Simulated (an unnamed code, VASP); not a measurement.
## BaTiO3: VASP beside the unnamed code

```
Ba Ti O
1.0
     2.86290    1.65289    2.35635
    -2.86290    1.65289    2.35635
     0.00000   -3.30579    2.35635
Ba Ti O
1 1 3
Direct
  0.00501 0.00501 0.00501
  0.51917 0.51917 0.51917
  0.48837 0.48837 0.97779
  0.48837 0.97779 0.48837
  0.97779 0.48837 0.48837
```

Alike in both runs: task single point; functional PBE; k mesh 6 × 6 × 6; occupations gaussian, width 0.02 eV; no spin polarisation; Hubbard terms Ti d U = 4.0 eV.

```csv
,VASP,unnamed code
version,VASP 6.6.1,unnamed code
potentials or method,"VASP PAW PBE potentials, release 64 (Ba_sv, Ti_sv, O_h)","scalar-relativistic, plane waves, PAW"
plane-wave cutoff (eV),1340,420
valence electrons in the cell,40,40
```

VASP gave:

- gap on the k mesh at the Fermi level (eV): 2.98
- least direct gap on the mesh (eV): 3.52
- pressure (GPa): 4.7
- traceless stress, the component that is largest in VASP (GPa): -0.59
- rms of the force components (eV/Å): 0.435

Task: Which values does the unnamed code return?

Result: gap on the k mesh at the Fermi level (eV): 2.99; least direct gap on the mesh (eV): 3.52; pressure (GPa): 1.3; traceless stress, the component that is largest in VASP (GPa): -0.14; rms of the force components (eV/Å): 0.158.

The programs project onto different local orbitals, so the same U acts differently, and such runs can settle in different states. Atom by atom the forces differ by 0.278 eV/Å (rms over components).

Neither program's run includes spin-orbit coupling.

How long it took:

- unnamed code: 79 s of wall time on 1 thread of an Intel Xeon Platinum 8375C (Ice Lake), started by `dft run input.yaml --threads 1 --pin off --max-ram 2560MiB --backend cpu --events-out ev --progress --plain --runs-dir out`.

Each run was timed once on a host shared with other jobs, which can slow it. A run may also have computed things that aren't shown. The unnamed code was a development build. These times show the scale of the cost.
